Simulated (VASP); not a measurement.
Crystal: ZnCd2SeS2.

```
CELL_PARAMETERS angstrom
4.23245 0.00000 0.00000
0.00000 4.23245 0.00000
0.00000 0.00000 7.67093
ATOMIC_POSITIONS crystal
Zn 0.50000 0.50000 0.00000
Cd 0.00000 0.00000 0.24300
Cd 0.00000 0.00000 0.75700
Se 0.50000 0.50000 0.50000
S 0.00000 0.50000 0.00000
S 0.50000 0.00000 0.00000
```

The cell was generated, and may not be a known phase.

* Program: VASP 6.6.1
* Task: relaxation of cell and atoms
* Functional: PBE
* Potentials or basis: VASP PAW PBE potentials, release 64 (Zn, Cd, Se, S)
* Cutoff: 500 eV
* k mesh: 3 × 3 × 2
* Occupations: gaussian, width 0.15 eV
* Spin: no spin polarisation

At the start: pressure 9.5 GPa; volume 22.90 Å³/atom.

Task: Where does the relaxation end?

Result: Over 13 steps the energy falls by 373.7 meV/atom and the volume is 22.31 Å³/atom (-2.6 %); space group P4/mmm (No. 123, to 0.1 Å) before and after.

The path:
```csv
step,energy change (eV),largest force (eV/Å),pressure (GPa),volume (Å³)
1,0.0000,1.1577,9.50,137.41
2,-1.3114,0.0501,-4.32,165.16
3,-1.3383,0.0847,-3.04,160.70
4,-1.7252,0.2274,-2.66,152.77
5,-2.1346,0.4734,3.30,127.76
6,-2.1867,0.5506,0.10,136.20
7,-2.1993,0.5609,0.83,133.83
8,-2.1996,0.5598,1.06,133.14
9,-2.2261,0.0245,-0.44,135.21
10,-2.2285,0.1531,-0.15,134.75
11,-2.2335,0.1048,0.03,134.23
12,-2.2388,0.0121,0.44,133.05
13,-2.2423,0.0131,0.10,133.87
```

Final structure:
```xyz
6
Lattice="4.7274 0.0000 0.0000 0.0000 4.7274 0.0000 0.0000 0.0000 5.9900" Properties=species:S:1:pos:R:3 pbc="T T T"
Zn    2.3637    2.3637    0.0000
Cd    0.0000    0.0000    1.5956
Cd    0.0000    0.0000    4.3944
Se    2.3637    2.3637    2.9950
S     4.7274    2.3637    0.0000
S     2.3637    4.7274    0.0000
```

Caveat: the k points lie up to 0.52 Å⁻¹ apart in the final cell; a cell axis changed by over 15 % at a fixed basis, so the end point is rough.

Timing: the PBE cell relaxation behind this (6 atoms in its input) took 4.1 min (wall time) on one MPI rank of Intel Xeon 8481C. Command: `mpirun -np 1 vasp_std > vasp.out`. The host was shared, so the time is rough.
